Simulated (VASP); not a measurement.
Hf, 1 atom in the cell. It takes space group Im-3m (No. 229, cubic). Conventional cell: a = 3.028 Å, b = 3.028 Å, c = 3.028 Å, α = 90.00°, β = 90.00°, γ = 90.00°. Within 3.5 Å of Hf (site symmetry m-3m) lie 14 Hf at 2.62 to 3.03 Å. This isn't the form of Hf at room conditions, which is hcp.

```yaml
Program: VASP 6.6.1
Task: single point
Functional: r2SCAN
Potentials_or_basis: VASP PAW PBE potentials, release 64 (Hf_pv)
Cutoff: 550 eV
k_mesh: 18 × 18 × 18
Occupations: gaussian, width 0.1 eV
Spin: no spin polarisation
Dipole_correction: no
Further_INCAR_settings: ALGO = Normal; EDIFF = 1e-06; NBANDS = 11
```

Potentials or basis: VASP PAW PBE potentials, release 64 (Hf_pv).

Command:

```console
$ cat potpaw_PBE.64/Hf_pv/POTCAR > POTCAR
$ cp INCAR.step1 INCAR
$ mpirun -np 1 vasp_std > vasp.out
$ cp INCAR.step2 INCAR
$ mpirun -np 1 vasp_std > vasp.out
```

Hardware: 1 thread of Intel(R) Xeon(R) Processor (Emerald Rapids), on a shared host.

Task: How long does it take, and how much memory?

Result: Run time: 2.6 min on 1 thread of Intel(R) Xeon(R) Processor (Emerald Rapids) (shared host), peak memory 0.15 GiB. Counts: k points 195.
